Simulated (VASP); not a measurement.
Al4N, 10 atoms in the cell. Symmetry: R-3m, No. 166, trigonal system. Conventional cell: a = 5.991 Å, b = 5.991 Å, c = 13.478 Å, α = 90.00°, β = 90.00°, γ = 120.00°. Within 3.7 Å of Al (site symmetry -3m) lie 12 Al at 2.83 to 3.00 Å and 8 N at 3.35 to 3.64 Å. Within 2.7 Å of Al (site symmetry 2/m) lie 2 N at 2.05 Å. Within 2.7 Å of Al (site symmetry 2/m) lie 2 N at 2.07 Å. Within 3.7 Å of Al (site symmetry -3m) lie 12 Al at 2.83 to 3.00 Å and 8 N at 3.39 to 3.63 Å. N (site symmetry 3m) has 6 Al at 2.05 to 2.07 Å within 2.7 Å. The cell was generated, and may not be a known phase.

```yaml
Program: VASP 6.6.1
Task: single point
Functional: PBE
Potentials_or_basis: VASP PAW PBE potentials, release 64 (Al, N)
Cutoff: 600 eV
k_mesh: 3 × 3 × 3
Occupations: gaussian, width 0.2 eV
Spin: no spin polarisation
Dipole_correction: no
Further_INCAR_settings: ALGO = Normal; EDIFF = 1e-06; NBANDS = 28
```

Potentials or basis: VASP PAW PBE potentials, release 64 (Al, N).

Launch:

```console
$ cat potpaw_PBE.64/Al/POTCAR potpaw_PBE.64/N/POTCAR > POTCAR
$ mpirun -np 1 vasp_std > vasp.out
```

Hardware: 1 thread of Intel Xeon 8481C (shared host).

**Question.** How long does it take, and how much memory?

**Answer.** It took 2.1 min on 1 thread of Intel Xeon 8481C, on a shared host, peak memory 0.31 GiB. Counts: scf iterations 20, k points 6.
